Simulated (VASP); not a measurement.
# Mo16H (a cell with a defect) in VASP: single point with PBE

Aim: the single point of Mo16H (a cell with a defect) with PBE.

Program: VASP 6.6.1. These are calculated values, not measurements. Logs are shortened: lines on timing, memory, paths and dates and some standing lists are left out, and cuts for length are marked.

### Step 1. The cell of the first run

The cell holds a defect, 17 atoms: a = 6.300 Å, b = 6.300 Å, c = 6.300 Å, α = 90.00°, β = 90.00°, γ = 90.00°.

### Step 2. Single point, PBE

The input, INCAR:

```
SYSTEM = Mo16H
  PREC = Accurate
  ENCUT = 520
  EDIFF = 1E-6
  ISMEAR = -1
  SIGMA = 0.05
  LREAL = Auto
  LASPH = .TRUE.
  NELM = 60
  ALGO = Normal
  ISIF = 2
  LWAVE = .FALSE.
  LCHARG = .TRUE.
  GGA = PE
  LELF = .TRUE.
  LVHAR = .TRUE.
  NBANDS = 126
```

The input, KPOINTS:

```
regular mesh
0
G
  3 3 3
  0 0 0
```

The input, POSCAR:

```
Mo16H
1.0
    6.3000000000      0.0000000000      0.0000000000
    0.0000000000      6.3000000000      0.0000000000
    0.0000000000      0.0000000000      6.3000000000
Mo H
16 1
Direct
   -0.0031111111      0.0045873016     -0.0109047619
    0.5152063492     -0.0182857143      0.0060634921
    0.0016666667      0.4937142857      0.0044444444
    0.0090793651     -0.0016031746      0.4999523810
    0.2543174603      0.2437619048      0.2435555556
    0.4835714286      0.5013809524      0.0009682540
    0.4896031746     -0.0101269841      0.5132380952
    0.7533968254      0.2428253968      0.2387777778
   -0.0082222222      0.4808571429      0.5050793651
    0.2551746032      0.7640476190      0.2376031746
    0.2371746032      0.2641111111      0.7395238095
    0.4819365079      0.4983333333      0.4950317460
    0.7601746032      0.7478253968      0.2450158730
    0.7501269841      0.2536825397      0.7536031746
    0.2658730159      0.7429365079      0.7601111111
    0.7482698413      0.7503968254      0.7454126984
    0.1544603175      0.0119365079      0.7705079365
```

Potentials or basis: VASP PAW PBE potentials, release 64 (Mo_sv, H).

On the command line:

```
$ cat potpaw_PBE.64/Mo_sv/POTCAR potpaw_PBE.64/H/POTCAR > POTCAR
$ mpirun -np 1 vasp_std > vasp.out
```

OUTCAR:

```text
SYSTEM = Mo16H
   PREC = Accurate
   ENCUT = 520
   EDIFF = 1E-6
   ISMEAR = -1
   LREAL = Auto
   LASPH = .TRUE.
   NELM = 60
   ISIF = 2
   GGA = PE

 ion  position               nearest neighbor table
   1  0.997  0.005  0.989-  17 1.70   8 2.66  14 2.66  16 2.72  10 2.72  11 2.73  13 2.73   5 2.73
                            15 2.77   2 3.04   4 3.08   3 3.08   4 3.22   3 3.22   2 3.27
   2  0.515  0.982  0.006-  10 2.59  13 2.61  16 2.64   8 2.67  15 2.67  14 2.77   5 2.77  11 3.01
                             6 3.03   1 3.04   7 3.11   7 3.20   1 3.27   6 3.28
   3  0.002  0.494  0.004-  11 2.66   8 2.67  13 2.68   5 2.70  14 2.70  15 2.76  10 2.76  16 2.80
                             6 3.04   1 3.08   9 3.15   9 3.16   1 3.22   6 3.26
   4  0.009  0.998  0.500-  17 1.94  11 2.67  10 2.70   5 2.72  13 2.74  16 2.74   8 2.77  14 2.79
                            15 2.81   7 3.03   9 3.04   1 3.08   1 3.22   9 3.26   7 3.27
   5  0.254  0.244  0.244-   6 2.66  12 2.67   3 2.70   4 2.72   1 2.73   7 2.76   2 2.77   9 2.77
                            10 3.02  11 3.13   8 3.14   8 3.16  11 3.18  10 3.28
   6  0.484  0.501  0.001-  15 2.55  10 2.65   5 2.66  11 2.71  14 2.77   8 2.79  13 2.79  16 2.80
                             2 3.03   3 3.04  12 3.11  12 3.19   3 3.26   2 3.28
   7  0.490  0.990  0.513-  15 2.61  16 2.66  10 2.69  11 2.75   5 2.76  14 2.78  13 2.84   8 2.88
                             4 3.03  12 3.10   2 3.11   2 3.20  12 3.21   4 3.27
   8  0.753  0.243  0.239-   1 2.66   2 2.67   3 2.67   9 2.71   4 2.77   6 2.79  12 2.85   7 2.88
                            14 3.06  13 3.12   5 3.14   5 3.16  13 3.18  14 3.24
   9  0.992  0.481  0.505-  11 2.54  14 2.61   8 2.71  16 2.74  13 2.76   5 2.77  15 2.88  10 2.96
                             4 3.04  12 3.09   3 3.15   3 3.16  12 3.21   4 3.26
  10  0.255  0.764  0.238-   2 2.59   6 2.65   7 2.69   4 2.70   1 2.72  12 2.73   3 2.76   9 2.96
                            15 3.01   5 3.02  13 3.12  13 3.18   5 3.28  15 3.30
  11  0.237  0.264  0.740-  17 1.68   9 2.54  12 2.63   3 2.66   4 2.67   6 2.71   1 2.73   7 2.75
                             2 3.01  15 3.02  14 3.07   5 3.13   5 3.18  14 3.23  15 3.29
  12  0.482  0.498  0.495-  11 2.63  15 2.65   5 2.67  10 2.73  16 2.80  14 2.81  13 2.83   8 2.85
                             9 3.09   7 3.10   6 3.11   6 3.19   7 3.21   9 3.21
  13  0.760  0.748  0.245-   2 2.61   3 2.68   1 2.73   4 2.74   9 2.76   6 2.79  12 2.83   7 2.84
                             8 3.12  10 3.12  16 3.15  16 3.15   8 3.18  10 3.18
  14  0.750  0.254  0.754-   9 2.61   1 2.66   3 2.70   2 2.77   6 2.77   7 2.78   4 2.79  12 2.81
                             8 3.06  11 3.07  16 3.13  16 3.17  11 3.23   8 3.24
  15  0.266  0.743  0.760-  17 1.84   6 2.55   7 2.61  12 2.65   2 2.67   3 2.76   1 2.77   4 2.81
                             9 2.88  10 3.01  11 3.02  16 3.04  16 3.26  11 3.29  10 3.30
  16  0.748  0.750  0.745-   2 2.64   7 2.66   1 2.72   9 2.74   4 2.74  12 2.80   3 2.80   6 2.80
                            15 3.04  14 3.13  13 3.15  13 3.15  14 3.17  15 3.26
  17  0.154  0.012  0.771-  11 1.68   1 1.70  15 1.84   4 1.94

  LATTYP: Found a simple cubic cell.
 ALAT       =     6.3000000000

  Lattice vectors:

 A1 = (   6.3000000000,   0.0000000000,   0.0000000000)
 A2 = (   0.0000000000,   6.3000000000,   0.0000000000)
 A3 = (   0.0000000000,   0.0000000000,   6.3000000000)

Analysis of symmetry for initial positions (statically):
=====================================================================
 Subroutine PRICEL returns:
 Original cell was already a primitive cell.

 Routine SETGRP: Setting up the symmetry group for a
 simple cubic supercell.

 Subroutine GETGRP returns: Found  1 space group operations
 (whereof  1 operations were pure point group operations)
 out of a pool of 48 trial point group operations.

The static configuration has the point symmetry C_1 .

Analysis of symmetry for dynamics (positions and initial velocities):
=====================================================================
 Subroutine PRICEL returns:
 Original cell was already a primitive cell.

 Routine SETGRP: Setting up the symmetry group for a
 simple cubic supercell.

 Subroutine GETGRP returns: Found  1 space group operations
 (whereof  1 operations were pure point group operations)
 out of a pool of 48 trial point group operations.

The dynamic configuration has the point symmetry C_1 .

 Subroutine INISYM returns: Found  1 space group operations
 (whereof  1 operations are pure point group operations),
 and found     1 'primitive' translations

----------------------------------------------------------------------------------------

                                     Primitive cell

  volume of cell :     250.0470

  direct lattice vectors                    reciprocal lattice vectors
     6.300000000  0.000000000  0.000000000     0.158730159  0.000000000  0.000000000
     0.000000000  6.300000000  0.000000000     0.000000000  0.158730159  0.000000000
[... 68 lines left out ...]
 Found     14 irreducible k-points:

 Following reciprocal coordinates:
            Coordinates               Weight
  0.000000  0.000000  0.000000      1.000000
  0.333333  0.000000  0.000000      2.000000
  0.000000  0.333333  0.000000      2.000000
  0.000000  0.000000  0.333333      2.000000
  0.333333  0.333333  0.000000      2.000000
  0.000000  0.333333  0.333333      2.000000
  0.333333  0.000000  0.333333      2.000000
 -0.333333  0.333333  0.000000      2.000000
 -0.333333  0.000000  0.333333      2.000000
  0.000000 -0.333333  0.333333      2.000000
  0.333333  0.333333  0.333333      2.000000
 -0.333333  0.333333  0.333333      2.000000
 -0.333333 -0.333333  0.333333      2.000000
  0.333333 -0.333333  0.333333      2.000000
   k-points           NKPTS =     14   k-points in BZ     NKDIM =     14   number of bands    NBANDS=    126
   number of dos      NEDOS =    301   number of ions     NIONS =     17
   total plane-waves  NPLWV = 110592
   dimension x,y,z NGX =    48 NGY =   48 NGZ =   48
   dimension x,y,z NGXF=    96 NGYF=   96 NGZF=   96
   ions per type =              16   1
   NGX,Y,Z   is equivalent  to a cutoff of  12.67, 12.67, 12.67 a.u.
   NGXF,Y,Z  is equivalent  to a cutoff of  25.33, 25.33, 25.33 a.u.
 SYSTEM =  Mo16H
   PREC   = accura    normal or accurate (medium, high low for compatibility)
   ISTART =      0    job   : 0-new  1-cont  2-samecut
   ICHARG =      2    charge: 1-file 2-atom 10-const
   ISPIN  =      1    spin polarized calculation?
   LNONCOLLINEAR =      F non collinear calculations
   LSORBIT =      F    spin-orbit coupling
   LASPH  =      T    aspherical Exc in radial PAW
   ENCUT  =  520.0 eV  38.22 Ry    6.18 a.u.  11.71 11.71 11.71*2*pi/ulx,y,z
   NELM   =     60;   NELMIN=  2; NELMDL= -5     # of ELM steps
   EDIFF  = 0.1E-05   stopping-criterion for ELM
   LREAL  =      T    real-space projection
   EDIFFG = 0.1E-04   stopping-criterion for IOM
   NSW    =      0    number of steps for IOM
   IBRION =     -1    ionic relax: 0-MD 1-quasi-New 2-CG
   NFREE  =      0    steps in history (QN), initial steepest desc. (CG)
   ISIF   =      2    stress and relaxation
   ISYM   =      2    0-nonsym 1-usesym 2-fastsym
   POTIM  = 0.5000    time-step for ionic-motion
   TEBEG  =    0.0;   TEEND  =   0.0 temperature during run
   PSTRESS=    0.0 pullay stress
   NELECT =     225.0000    total number of electrons
   NUPDOWN=      -1.0000    fix difference up-down
   EMIN   =  10.00;   EMAX   =-10.00  energy-range for DOS
   EFERMI =   0.00;   METHOD = LEGACY
   ISMEAR =    -1;   SIGMA  =   0.05  broadening in eV -4-tet -1-fermi 0-gaus
   EFERMI_NEDOS =   21; number of points for ismear=-14 and -15
   IALGO  =     38    algorithm
   IMIX   =      4    mixing-type and parameters
     AMIX     =   0.40;   BMIX     =  1.00
     AMIX_MAG =   1.60;   BMIX_MAG =  1.00
  volume/ion in A,a.u.               =      14.71        99.26
  Fermi-wavevector in a.u.,A,eV,Ry     =   1.580502  2.986716 33.987182  2.497987
  Thomas-Fermi vector in A             =   2.680720
   LORBIT       =      0    0 simple, 1 ext, 2 COOP (PROOUT), +10 PAW based schemes
   GGA     = PE    functional components
   LHFCALC =     F    Hartree Fock is set to
   AEXX    =    0.0000 exact exchange contribution
   IVDW    =     0    specifies the selected vdW correction
   LEPSILON=     F    determine dielectric tensor
   LRPA    =     F    only Hartree local field effects (RPA)
 non-spin polarized calculation
  energy-cutoff  :      520.00
  volume of cell :      250.05
 maximum number of plane-waves:      6763
   NGX = 23   NGY = 23   NGZ = 23

 number of electron     225.0000000 magnetization

 Free energy of the ion-electron system (eV)
  ---------------------------------------------------
  ext. energy  EPLUGINS =         0.00000000
  ---------------------------------------------------
  free energy    TOTEN  =      -176.49786052 eV

  energy without entropy =     -176.39544350  energy(sigma->0) =     -176.44665201

 E-fermi :  12.7090     XC(G=0): -13.4127

 val. band max:       12.7076264166   @ k =   0.3333   0.0000   0.3333
 cond. band min:      12.7140345998   @ k =  -0.3333   0.0000   0.3333
 fundamental gap:      0.0064081833
 Fermi energy:        12.7089968503

 k-point     1 :       0.0000    0.0000    0.0000
  band No.  band energies     occupation
      1     -48.6258      2.00000
      2     -48.4357      2.00000
      3     -48.4273      2.00000
      4     -48.3997      2.00000
      5     -48.3816      2.00000
      6     -48.3489      2.00000
[... 1767 lines left out ...]
    123      13.9916      0.00000
    124      14.0539      0.00000
 [bands above 124 left out]

------------------------ aborting loop because EDIFF is reached ----------------------------------------

  FORCE on cell =-STRESS in cart. coord.  units (eV):
  Direction    XX          YY          ZZ          XY          YZ          ZX
  --------------------------------------------------------------------------------------
  -------------------------------------------------------------------------------------
  Total       13.1618699     15.5249561     13.0073621      0.6033454     -0.4708341     -1.6693743
  in kB       84.3347434     99.4762292     83.3447339      3.8659384     -3.0168720    -10.6965238
  external PRESSURE =      89.0519022 kB  Pullay stress =       0.0000000 kB

 VOLUME and BASIS-vectors are now :
 -----------------------------------------------------------------------------
  energy-cutoff  :      520.00
  volume of cell :      250.05
      direct lattice vectors                 reciprocal lattice vectors
     6.300000000  0.000000000  0.000000000     0.158730159  0.000000000  0.000000000
     0.000000000  6.300000000  0.000000000     0.000000000  0.158730159  0.000000000
     0.000000000  0.000000000  6.300000000     0.000000000  0.000000000  0.158730159

 POSITION                                       TOTAL-FORCE (eV/Angst)
 -----------------------------------------------------------------------------------
      6.28040      0.02890      6.23130        -0.617515     -0.830032      2.326369
      3.24580      6.18480      0.03820        -0.715306      1.669232     -0.098153
      0.01050      3.11040      0.02800        -0.728543      0.591509     -0.032968
      0.05720      6.28990      3.14970        -1.406947     -0.834573     -0.970295
      1.60220      1.53570      1.53440        -0.094046      0.670780      0.062015
      3.04650      3.15870      0.00610         1.624064     -1.077788      0.081496
[... 9 lines left out ...]
      4.71410      4.72750      4.69610         0.652511     -0.379591     -0.180346
      0.97310      0.07520      4.85420         0.110735     -1.157692     -0.929486
 -----------------------------------------------------------------------------------
    total drift:                               -0.001211     -0.002072     -0.000212

  FREE ENERGIE OF THE ION-ELECTRON SYSTEM (eV)
  ---------------------------------------------------
  free  energy   TOTEN  =      -176.4978605248 eV

  energy  without entropy=     -176.3954434992  energy(sigma->0) =     -176.44665201
```

Wall time 13 min (1 thread of Intel Xeon (Emerald Rapids), shared host); peak memory 0.49 GiB.

What came out:

* Free energy: -176.4979 eV
* Pressure: 8.9 GPa
* Largest force: 2.546 eV/Å
* Band gap on the k mesh: zero (an odd number of electrons rules out a gap without spin polarisation)

Forces on the atoms (eV/Å):
```
Mo  -0.618 -0.830  2.326
Mo  -0.715  1.669 -0.098
Mo  -0.729  0.592 -0.033
Mo  -1.407 -0.835 -0.970
Mo  -0.094  0.671  0.062
Mo   1.624 -1.078  0.081
Mo   1.318  0.676 -0.946
Mo  -0.451  0.559  0.977
Mo  -0.246  1.572 -0.687
Mo  -0.542 -1.337  1.198
Mo   2.059  0.994  0.598
Mo   1.541 -0.291 -0.141
Mo  -0.373 -0.414  0.629
Mo  -0.907 -0.043 -0.666
Mo  -1.222 -0.368 -1.220
Mo   0.653 -0.380 -0.180
H    0.111 -1.158 -0.929
```

Stress tensor (GPa, compression positive):
```
 8.43  0.39 -1.07
 0.39  9.95 -0.30
-1.07 -0.30  8.33
```
